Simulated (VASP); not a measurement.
# GeAs4 (I4/m) in VASP: single point with PBE

Aim: the single point of GeAs4 with PBE.

All numbers are computed with VASP 6.6.1; they aren't measurements. Logs are shortened: lines on timing, memory, paths and dates and some standing lists are left out, and cuts for length are marked.

## Step 1: The cell of the first run

The structure is tetragonal, space group I4/m (No. 87). The conventional cell has a = 8.018 Å, b = 8.018 Å, c = 3.568 Å, α = 90.00°, β = 90.00°, γ = 90.00°. Ge (site symmetry 4/m) has 12 As at 2.64 to 3.71 Å and 2 Ge at 3.57 Å within 3.8 Å. Within 3.8 Å of As (site symmetry m) lie 10 As at 2.47 to 3.73 Å and 3 Ge at 2.64 to 3.71 Å.

The cell was generated, and may not be a known phase.

## Step 2: Single point, PBE

Input file INCAR:

```
PREC = Accurate ; ENCUT = 500
EDIFF = 1E-6 ; ISMEAR = 0
SIGMA = 0.2 ; LREAL = False
LASPH = True ; NELM = 120
ALGO = Normal ; ISIF = 2
LWAVE = False ; LCHARG = False
GGA = PE ; NBANDS = 25
GGA_COMPAT = False
```

Input file KPOINTS:

```
Automatic mesh
0
Gamma
  5 5 5
```

Input file POSCAR:

```
GeAs4
1.0
   -4.0089565864      4.0089565864      1.7838198293
    4.0089565864     -4.0089565864      1.7838198293
    4.0089565864      4.0089565864     -1.7838198293
Ge As
1 4
Direct
    0.0000000000      0.0000000000      0.0000000000
    0.8482725688      0.7083522202      0.5566247890
    0.1517274312      0.2916477798      0.4433752110
    0.2916477798      0.8482725688      0.1399203486
    0.7083522202      0.1517274312      0.8600796514
```

Potentials or basis: VASP PAW PBE potentials, release 64 (Ge_d, As).

Started as:

```bash
> cat potpaw_PBE.64/Ge_d/POTCAR potpaw_PBE.64/As/POTCAR > POTCAR
> mpirun -np 1 vasp_std > vasp.out
```

OUTCAR:

```text
PREC = Accurate
   ENCUT = 500
   EDIFF = 1E-6
   ISMEAR = 0
   LREAL = False
   LASPH = True
   NELM = 120
   ISIF = 2
   GGA = PE

 ion  position               nearest neighbor table
   1  0.000  0.000  0.000-   2 2.64   3 2.64   4 2.64   5 2.64
   2  0.848  0.708  0.557-   3 2.47   3 2.47   1 2.64
   3  0.152  0.292  0.443-   2 2.47   2 2.47   1 2.64
   4  0.292  0.848  0.140-   5 2.47   5 2.47   1 2.64
   5  0.708  0.152  0.860-   4 2.47   4 2.47   1 2.64

  LATTYP: Found a body centered tetragonal cell.
 ALAT       =     8.0179131728
 C/A-ratio  =     0.4449586297

  Lattice vectors:

 A1 = (  -4.0089565864,   4.0089565864,   1.7838198293)
 A2 = (   4.0089565864,  -4.0089565864,   1.7838198293)
 A3 = (   4.0089565864,   4.0089565864,  -1.7838198293)

Analysis of symmetry for initial positions (statically):
=====================================================================
 Subroutine PRICEL returns:
 Original cell was already a primitive cell.

 Routine SETGRP: Setting up the symmetry group for a
 body centered tetragonal supercell.

 Subroutine GETGRP returns: Found  8 space group operations
 (whereof  8 operations were pure point group operations)
 out of a pool of 16 trial point group operations.

The static configuration has the point symmetry C_4h.

Analysis of symmetry for dynamics (positions and initial velocities):
=====================================================================
 Subroutine PRICEL returns:
 Original cell was already a primitive cell.

 Routine SETGRP: Setting up the symmetry group for a
 body centered tetragonal supercell.

 Subroutine GETGRP returns: Found  8 space group operations
 (whereof  8 operations were pure point group operations)
 out of a pool of 16 trial point group operations.

The dynamic configuration has the point symmetry C_4h.

 Subroutine INISYM returns: Found  8 space group operations
 (whereof  8 operations are pure point group operations),
 and found     1 'primitive' translations

----------------------------------------------------------------------------------------

                                     Primitive cell

  volume of cell :     114.6763

  direct lattice vectors                    reciprocal lattice vectors
[... 86 lines left out ...]
   LASPH  =      T    aspherical Exc in radial PAW
   ENCUT  =  500.0 eV  36.75 Ry    6.06 a.u.  10.84 10.84 10.84*2*pi/ulx,y,z
   NELM   =    120;   NELMIN=  2; NELMDL= -5     # of ELM steps
   EDIFF  = 0.1E-05   stopping-criterion for ELM
   LREAL  =      F    real-space projection
   EDIFFG = 0.1E-04   stopping-criterion for IOM
   NSW    =      0    number of steps for IOM
   IBRION =     -1    ionic relax: 0-MD 1-quasi-New 2-CG
   NFREE  =      0    steps in history (QN), initial steepest desc. (CG)
   ISIF   =      2    stress and relaxation
   ISYM   =      2    0-nonsym 1-usesym 2-fastsym
   POTIM  = 0.5000    time-step for ionic-motion
   TEBEG  =    0.0;   TEEND  =   0.0 temperature during run
   PSTRESS=    0.0 pullay stress
   NELECT =      34.0000    total number of electrons
   NUPDOWN=      -1.0000    fix difference up-down
   EMIN   =  10.00;   EMAX   =-10.00  energy-range for DOS
   EFERMI =   0.00;   METHOD = LEGACY
   ISMEAR =     0;   SIGMA  =   0.20  broadening in eV -4-tet -1-fermi 0-gaus
   EFERMI_NEDOS =   21; number of points for ismear=-14 and -15
   IALGO  =     38    algorithm
   IMIX   =      4    mixing-type and parameters
     AMIX     =   0.40;   BMIX     =  1.00
     AMIX_MAG =   1.60;   BMIX_MAG =  1.00
  volume/ion in A,a.u.               =      22.94       154.77
  Fermi-wavevector in a.u.,A,eV,Ry     =   1.091633  2.062887 16.213548  1.191662
  Thomas-Fermi vector in A             =   2.227882
   LORBIT       =      0    0 simple, 1 ext, 2 COOP (PROOUT), +10 PAW based schemes
   GGA     = PE    functional components
   LHFCALC =     F    Hartree Fock is set to
   AEXX    =    0.0000 exact exchange contribution
   IVDW    =     0    specifies the selected vdW correction
   LEPSILON=     F    determine dielectric tensor
   LRPA    =     F    only Hartree local field effects (RPA)
 non-spin polarized calculation
 Gauss-broadening in eV      SIGMA  =   0.20
  energy-cutoff  :      500.00
  volume of cell :      114.68
 maximum number of plane-waves:      2942
 NGX is ok and might be reduce to    48

 number of electron      33.9999989 magnetization

 Free energy of the ion-electron system (eV)
  ---------------------------------------------------
  ext. energy  EPLUGINS =         0.00000000
  ---------------------------------------------------
  free energy    TOTEN  =       -22.07657137 eV

  energy without entropy =      -22.02605425  energy(sigma->0) =      -22.05131281

 E-fermi :   4.3038     XC(G=0):  -9.7789

 val. band max:        4.1864170961   @ k =  -0.2000   0.4000   0.2000
 cond. band min:       4.3543473370   @ k =   0.2000   0.2000  -0.0000
 fundamental gap:      0.1679302409
 Fermi energy:         4.3038419283

 k-point     1 :       0.0000    0.0000    0.0000
  band No.  band energies     occupation
      1     -20.4081      2.00000
      2     -20.3692      2.00000
      3     -20.3692      2.00000
      4     -20.3375      2.00000
      5     -20.3131      2.00000
      6      -9.6167      2.00000
[... 577 lines left out ...]
     24      10.0262      0.00000
     25      10.1561      0.00000

------------------------ aborting loop because EDIFF is reached ----------------------------------------

  FORCE on cell =-STRESS in cart. coord.  units (eV):
  Direction    XX          YY          ZZ          XY          YZ          ZX
  --------------------------------------------------------------------------------------
  -------------------------------------------------------------------------------------
  Total        0.7079556      0.7079556      0.0811846     -0.0000004      0.0000000      0.0000000
  in kB        9.8910621      9.8910621      1.1342539     -0.0000059      0.0000000      0.0000000
  external PRESSURE =       6.9721261 kB  Pullay stress =       0.0000000 kB

 VOLUME and BASIS-vectors are now :
 -----------------------------------------------------------------------------
  energy-cutoff  :      500.00
  volume of cell :      114.68
      direct lattice vectors                 reciprocal lattice vectors
    -4.008956586  4.008956586  1.783819829     0.000000000  0.124720732  0.280297366
     4.008956586 -4.008956586  1.783819829     0.124720732  0.000000000  0.280297366
     4.008956586  4.008956586 -1.783819829     0.124720732  0.124720732  0.000000000

 POSITION                                       TOTAL-FORCE (eV/Angst)
 -----------------------------------------------------------------------------------
      0.00000      0.00000      0.00000         0.000000      0.000000     -0.000000
      1.67055      2.79242      1.78382         0.001072      0.049123     -0.000000
      2.33841      1.21654      0.00000        -0.001072     -0.049123      0.000000
      2.79242     -1.67055      1.78382         0.049123     -0.001072      0.000000
      1.21654      5.67951      0.00000        -0.049123      0.001072     -0.000000
 -----------------------------------------------------------------------------------
    total drift:                                0.000000      0.000000      0.000000

  FREE ENERGIE OF THE ION-ELECTRON SYSTEM (eV)
  ---------------------------------------------------
  free  energy   TOTEN  =       -22.0765713738 eV

  energy  without entropy=      -22.0260542471  energy(sigma->0) =      -22.05131281
```

OSZICAR:

```text
N       E                     dE             d eps       ncg     rms          rms(c)
DAV:   1     0.225901962314E+03    0.22590E+03   -0.14659E+04  1283   0.192E+03
DAV:   2     0.989938764599E+01   -0.21600E+03   -0.20344E+03  1188   0.516E+02
DAV:   3    -0.208877357159E+02   -0.30787E+02   -0.30056E+02  1343   0.115E+02
DAV:   4    -0.221514806444E+02   -0.12637E+01   -0.12598E+01  1196   0.255E+01
DAV:   5    -0.221752273082E+02   -0.23747E-01   -0.23720E-01  1331   0.393E+00    0.468E+00
DAV:   6    -0.220980862396E+02    0.77141E-01   -0.12113E-01  1327   0.239E+00    0.275E+00
DAV:   7    -0.220763722643E+02    0.21714E-01   -0.53694E-02  1161   0.120E+00    0.541E-01
DAV:   8    -0.220765032183E+02   -0.13095E-03   -0.68053E-03  1359   0.588E-01    0.103E-01
DAV:   9    -0.220765490678E+02   -0.45850E-04   -0.66250E-04  1208   0.145E-01    0.364E-02
DAV:  10    -0.220765679239E+02   -0.18856E-04   -0.84337E-05  1255   0.438E-02    0.190E-02
DAV:  11    -0.220765704439E+02   -0.25200E-05   -0.98547E-06  1211   0.174E-02    0.525E-03
DAV:  12    -0.220765713738E+02   -0.92995E-06   -0.76109E-07   712   0.458E-03
   1 F= -.22076571E+02 E0= -.22051313E+02  d E =-.505171E-01
```

It took 2.2 min on 1 thread of Intel Xeon 8481C, shared host; peak memory 0.33 GiB.

Results:

- Free energy: -22.0766 eV
- Pressure: 0.7 GPa
- Largest force: 0.049 eV/Å
- Band gap on the k mesh: zero (bands 17 and 18 overlap by 2.11 eV)

Forces on the atoms (eV/Å):
```
Ge   0.000  0.000  0.000
As   0.001  0.049  0.000
As  -0.001 -0.049  0.000
As   0.049 -0.001  0.000
As  -0.049  0.001  0.000
```

Levels at points of the mesh, in eV from the Fermi level:
```csv
k point,band 14,band 15,band 16,band 17,band 18,band 19,band 20,band 21
"(0.00, 0.00, 0.00)",-1.81,-1.51,-1.51,1.73,2.15,2.17,2.17,2.66
```

Caveat: the k points lie up to 0.39 Å⁻¹ apart, too coarse for converged energies and pressures of a metal.

The gap in the log of VASP goes by the Fermi energy; the results here count the filled bands.